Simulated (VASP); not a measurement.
# B2Pd (P4/mmm) in VASP: further runs

B2Pd is run at these levels: PBE; tasks: relaxation of cell and atoms, single point.

Everything below comes from runs of VASP 6.6.1. Logs are shortened: lines on timing, memory, paths and dates and some standing lists are left out, and cuts for length are marked.

## 1. The cell of the first run

It takes space group P4/mmm (No. 123, tetragonal). Conventional cell: a = 2.538 Å, b = 2.538 Å, c = 5.920 Å, α = 90.00°, β = 90.00°, γ = 90.00°. B (site symmetry 4mm) has 1 Pd at 1.56 Å within 2.1 Å. Within 2.1 Å of Pd (site symmetry 4/mmm) lie 2 B at 1.56 Å.

The cell was generated, and may not be a known phase.

## 2. Relaxation of cell and atoms, PBE

Contents of INCAR:

```
  PREC = Accurate
  ENCUT = 500
  EDIFF = 1E-7
  ISMEAR = 0
  SIGMA = 0.1
  LREAL = False
  LASPH = True
  NELM = 120
  ALGO = Normal
  ISIF = 3
  LWAVE = False
  LCHARG = False
  GGA = PE
  IBRION = 2
  NSW = 90
  EDIFFG = -0.04
  GGA_COMPAT = False
  NELMIN = 4
```

Contents of KPOINTS:

```
Automatic mesh
0
Gamma
  6 6 4
```

Contents of POSCAR:

```
B2Pd
1.0
    2.5379551900      0.0000000000      0.0000000000
    0.0000000000      2.5379551900      0.0000000000
    0.0000000000      0.0000000000      5.9202774600
B Pd
2 1
Direct
    0.5000000000      0.5000000000      0.2643158400
    0.5000000000      0.5000000000      0.7356841600
    0.5000000000      0.5000000000      0.0000000000
```

Potentials or basis: VASP PAW PBE potentials, release 64 (B, Pd).

Started as:

```sh
> cat potpaw_PBE.64/B/POTCAR potpaw_PBE.64/Pd/POTCAR > POTCAR
> mpirun -np 1 vasp_std > vasp.out
```

OUTCAR:

```text
PREC = Accurate
   ENCUT = 500
   EDIFF = 1E-7
   ISMEAR = 0
   LREAL = False
   LASPH = True
   NELM = 120
   ISIF = 3
   GGA = PE
   IBRION = 2
   NSW = 90
   EDIFFG = -0.04
   NELMIN = 4

 ion  position               nearest neighbor table
   1  0.500  0.500  0.264-   3 1.56
   2  0.500  0.500  0.736-   3 1.56
   3  0.500  0.500  0.000-   1 1.56   2 1.56

  LATTYP: Found a simple tetragonal cell.
 ALAT       =     2.5379551900
 C/A-ratio  =     2.3326958188

  Lattice vectors:

 A1 = (   2.5379551900,   0.0000000000,   0.0000000000)
 A2 = (   0.0000000000,   2.5379551900,   0.0000000000)
 A3 = (   0.0000000000,   0.0000000000,   5.9202774600)

Analysis of symmetry for initial positions (statically):
=====================================================================
 Subroutine PRICEL returns:
 Original cell was already a primitive cell.

 Routine SETGRP: Setting up the symmetry group for a
 simple tetragonal supercell.

 Subroutine GETGRP returns: Found 16 space group operations
 (whereof 16 operations were pure point group operations)
 out of a pool of 16 trial point group operations.

The static configuration has the point symmetry D_4h.

Analysis of symmetry for dynamics (positions and initial velocities):
=====================================================================
 Subroutine PRICEL returns:
 Original cell was already a primitive cell.

 Routine SETGRP: Setting up the symmetry group for a
 simple tetragonal supercell.

 Subroutine GETGRP returns: Found 16 space group operations
 (whereof 16 operations were pure point group operations)
 out of a pool of 16 trial point group operations.

The dynamic configuration has the point symmetry D_4h.

 Subroutine INISYM returns: Found 16 space group operations
 (whereof 16 operations are pure point group operations),
 and found     1 'primitive' translations

----------------------------------------------------------------------------------------

                                     Primitive cell

  volume of cell :      38.1338

  direct lattice vectors                    reciprocal lattice vectors
     2.537955190  0.000000000  0.000000000     0.394017989  0.000000000  0.000000000
     0.000000000  2.537955190  0.000000000     0.000000000  0.394017989  0.000000000
     0.000000000  0.000000000  5.920277460     0.000000000  0.000000000  0.168911002

  length of vectors
     2.537955190  2.537955190  5.920277460     0.394017989  0.394017989  0.168911002

  position of ions in fractional coordinates (direct lattice)
     0.500000000  0.500000000  0.264315840
     0.500000000  0.500000000  0.735684160
     0.500000000  0.500000000  0.000000000
[... 111 lines left out ...]
 Gauss-broadening in eV      SIGMA  =   0.10
  energy-cutoff  :      500.00
  volume of cell :       38.13
 maximum number of plane-waves:       998
 NGX is ok and might be reduce to    20

--------------------------------------- Ionic step        1  -------------------------------------------

 number of electron      15.9999998 magnetization

 Free energy of the ion-electron system (eV)
  ---------------------------------------------------
  ext. energy  EPLUGINS =         0.00000000
  ---------------------------------------------------
  free energy    TOTEN  =        -7.44426571 eV

  energy without entropy =       -7.43884039  energy(sigma->0) =       -7.44155305

------------------------ aborting loop because EDIFF is reached ----------------------------------------

  FORCE on cell =-STRESS in cart. coord.  units (eV):
  Direction    XX          YY          ZZ          XY          YZ          ZX
  --------------------------------------------------------------------------------------
  -------------------------------------------------------------------------------------
  Total        3.5314985      3.5314985     49.0653423      0.0000000      0.0000000      0.0000000
  in kB      148.3746292    148.3746292   2061.4625744      0.0000000      0.0000000      0.0000000
  external PRESSURE =     786.0706110 kB  Pullay stress =       0.0000000 kB
[... 92 lines left out ...]
  FREE ENERGIE OF THE ION-ELECTRON SYSTEM (eV)
  ---------------------------------------------------
  free  energy   TOTEN  =        -9.8171435970 eV

  energy  without entropy=       -9.7948517266  energy(sigma->0) =       -9.80599766

 E-fermi :   2.4138     XC(G=0):  -9.7963

 val. band max:        2.4104265988   @ k =   0.5000   0.3333   0.0000
 cond. band min:       2.4151721847   @ k =   0.3333   0.1667   0.5000
 fundamental gap:      0.0047455859
 Fermi energy:         2.4137661909

 k-point     1 :       0.0000    0.0000    0.0000
  band No.  band energies     occupation
      1      -6.4542      2.00000
      2      -4.0015      2.00000
      3      -2.1441      2.00000
      4      -1.6884      2.00000
      5      -0.9138      2.00000
      6       2.0054      2.00000
      7       2.0054      2.00000
      8       2.7199      0.00001
      9       4.4499      0.00000
     10       4.5828      0.00000
     11       8.3382      0.00000
     12       8.3507      0.00000
[... 333 lines left out ...]
      1      -2.9123      2.00000
      2      -1.1663      2.00000
      3      -1.0539      2.00000
      4      -1.0066      2.00000
      5       0.2312      2.00000
      6       1.2243      2.00000
      7       1.2838      2.00000
      8       2.2321      1.98982
      9       2.3432      1.68164
     10       2.7453      0.00000
     11       5.4945      0.00000
     12       7.6903      0.00000

 [... further k-points ...]

[... ionic steps 4 to 19 ...]

--------------------------------------- Ionic step       20  -------------------------------------------

 number of electron      15.9999996 magnetization

------------------------ aborting loop because EDIFF is reached ----------------------------------------
[... 69 lines left out ...]
--------------------------------------- Ionic step       22  -------------------------------------------

 number of electron      15.9999996 magnetization

 Free energy of the ion-electron system (eV)
  ---------------------------------------------------
  ext. energy  EPLUGINS =         0.00000000
  ---------------------------------------------------
  free energy    TOTEN  =       -15.18446392 eV

  energy without entropy =      -15.17773486  energy(sigma->0) =      -15.18109939

 E-fermi :   5.4839     XC(G=0): -11.2960

 val. band max:        5.4618213113   @ k =   0.3333   0.3333   0.2500
 cond. band min:       5.6213719379   @ k =   0.5000   0.3333   0.0000
 fundamental gap:      0.1595506266
 Fermi energy:         5.4838858270

 k-point     1 :       0.0000    0.0000    0.0000
  band No.  band energies     occupation
      1      -5.5071      2.00000
      2      -0.5022      2.00000
      3       0.0079      2.00000
      4       0.1939      2.00000
      5       0.4865      2.00000
      6       3.9402      2.00000
      7       3.9402      2.00000
      8       5.3347      1.96513
      9      10.4283      0.00000
     10      10.4283      0.00000
     11      13.2945      0.00000
     12      14.6278      0.00000
[... 375 lines left out ...]
  FREE ENERGIE OF THE ION-ELECTRON SYSTEM (eV)
  ---------------------------------------------------
  free  energy   TOTEN  =       -15.1844639176 eV

  energy  without entropy=      -15.1777348581  energy(sigma->0) =      -15.18109939

 reached required accuracy - stopping structural energy minimisation
```

OSZICAR:

```text
N       E                     dE             d eps       ncg     rms          rms(c)
DAV:   1     0.735857526916E+02    0.73586E+02   -0.76396E+03   720   0.118E+03
DAV:   2    -0.596983700258E+01   -0.79556E+02   -0.73650E+02   844   0.232E+02
DAV:   3    -0.845798688652E+01   -0.24881E+01   -0.24541E+01   864   0.419E+01
[... 318 lines left out ...]
DAV:   3    -0.151844716088E+02    0.59343E-04   -0.14769E-04   792   0.164E-01    0.235E-02
DAV:   4    -0.151844647741E+02    0.68348E-05   -0.25128E-05   732   0.492E-02    0.749E-03
DAV:   5    -0.151844641380E+02    0.63606E-06   -0.10807E-06   764   0.964E-03    0.253E-03
DAV:   6    -0.151844639171E+02    0.22091E-06   -0.16059E-07   504   0.431E-03    0.471E-04
DAV:   7    -0.151844639176E+02   -0.50295E-09   -0.14106E-08   360   0.103E-03
  22 F= -.15184464E+02 E0= -.15181099E+02  d E =-.122633E-02
```

CONTCAR:

```text
B2Pd
   1.00000000000000
     2.5430271659079016    0.0000000000000000    0.0000000000000000
    -0.0000000000000000    2.5430271659079016    0.0000000000000000
     0.0000000000000000    0.0000000000000000    5.7190971879063977
  B               Pd
     2     1
Direct
     0.5000000000000000    0.5000000000000000    0.3585781270103289
     0.5000000000000000    0.5000000000000000    0.6414218729896712
     0.5000000000000000    0.5000000000000000    0.0000000000000000

  0.00000000E+00  0.00000000E+00  0.00000000E+00
  0.00000000E+00  0.00000000E+00  0.00000000E+00
  0.00000000E+00  0.00000000E+00  0.00000000E+00
```

Wall time 4.3 min (1 thread of Intel Xeon 8481C, shared host); peak memory 0.17 GiB.

What came out:

* Free energy: -15.1845 eV
* Relaxed volume: 12.33 Å³/atom
* Relaxed cell: a = 2.543 Å, b = 2.543 Å, c = 5.719 Å, α = 90.00°, β = 90.00°, γ = 90.00°
* Space group after relaxing (to 0.1 Å): P4/mmm (No. 123)
* Pressure after relaxing: 0.1 GPa
* Largest force after relaxing: 0.010 eV/Å
* Band gap on the k mesh: zero (bands 8 and 9 overlap by 1.59 eV)

Forces in eV/Å, atoms in the order of the input:
```
B    0.000  0.000 -0.010
B    0.000  0.000  0.010
Pd   0.000  0.000  0.000
```

Final structure:
```cif
data_structure
_symmetry_space_group_name_H-M 'P 1'
_symmetry_Int_Tables_number 1
_cell_length_a 2.5430
_cell_length_b 2.5430
_cell_length_c 5.7191
_cell_angle_alpha 90.000
_cell_angle_beta 90.000
_cell_angle_gamma 90.000
_cell_volume 36.99
loop_
_atom_site_label
_atom_site_type_symbol
_atom_site_fract_x
_atom_site_fract_y
_atom_site_fract_z
_atom_site_occupancy
B1 B 0.50000 0.50000 0.35858 1
B2 B 0.50000 0.50000 0.64142 1
Pd1 Pd 0.50000 0.50000 0.00000 1
```

Caveat: the k points lie up to 0.41 Å⁻¹ apart in the final cell, too coarse for converged energies and pressures of a metal.

## 3. Single point, PBE

Contents of INCAR:

```
PREC = Accurate ; ENCUT = 500
EDIFF = 1E-6 ; ISMEAR = 0
SIGMA = 0.1 ; LREAL = F
LASPH = T ; NELM = 120
ALGO = Normal ; ISIF = 2
LWAVE = F ; LCHARG = F
GGA = PE ; NBANDS = 15
GGA_COMPAT = F
```

KPOINTS is that of step 2.

POSCAR is that of step 2.

Potentials or basis: VASP PAW PBE potentials, release 64 (B, Pd).

Started as:

```sh
> cat potpaw_PBE.64/B/POTCAR potpaw_PBE.64/Pd/POTCAR > POTCAR
> mpirun -np 1 vasp_std > vasp.out
```

It took 18 s on 1 thread of Intel Xeon 8481C, shared host; peak memory 0.16 GiB.

The run converged. Its results:

* Free energy: -7.4443 eV
* Pressure: 78.6 GPa
* Largest force: 16.985 eV/Å
* Band gap on the k mesh: zero (bands 8 and 9 overlap by 1.60 eV)

Forces in eV/Å, atoms in the order of the input:
```
B     0.000   0.000  16.985
B     0.000   0.000 -16.985
Pd    0.000   0.000   0.000
```

Stress tensor (GPa, compression positive):
```
 14.82   0.00   0.00
  0.00  14.82   0.00
  0.00   0.00 206.12
```

Levels at points of the mesh, in eV from the Fermi level:
```tsv
k point	band 6	band 7	band 8	band 9	band 10	band 11
(0.00, 0.00, 0.00)	-6.08	-4.79	-2.61	2.62	4.49	4.49
(0.50, 0.00, 0.00)	-4.30	-3.98	-3.06	1.08	2.68	3.15
(0.50, 0.50, 0.00)	-2.27	-1.32	-0.06	0.14	2.88	2.88
(0.00, 0.00, 0.50)	-6.09	-2.61	-1.48	-1.16	4.75	4.75
(0.50, 0.00, 0.50)	-4.67	-4.30	-0.84	-0.32	1.19	4.34
(0.50, 0.50, 0.50)	-1.87	-1.32	-1.02	1.90	1.90	2.59
```

Caveat: the k points lie up to 0.41 Å⁻¹ apart, too coarse for converged energies and pressures of a metal; forces of over 1 eV/Å act on the atoms, so gaps and moduli don't describe the material at rest.

(Continued in part 2 of 2.)

The gap in the log of VASP goes by the Fermi energy; the results here count the filled bands.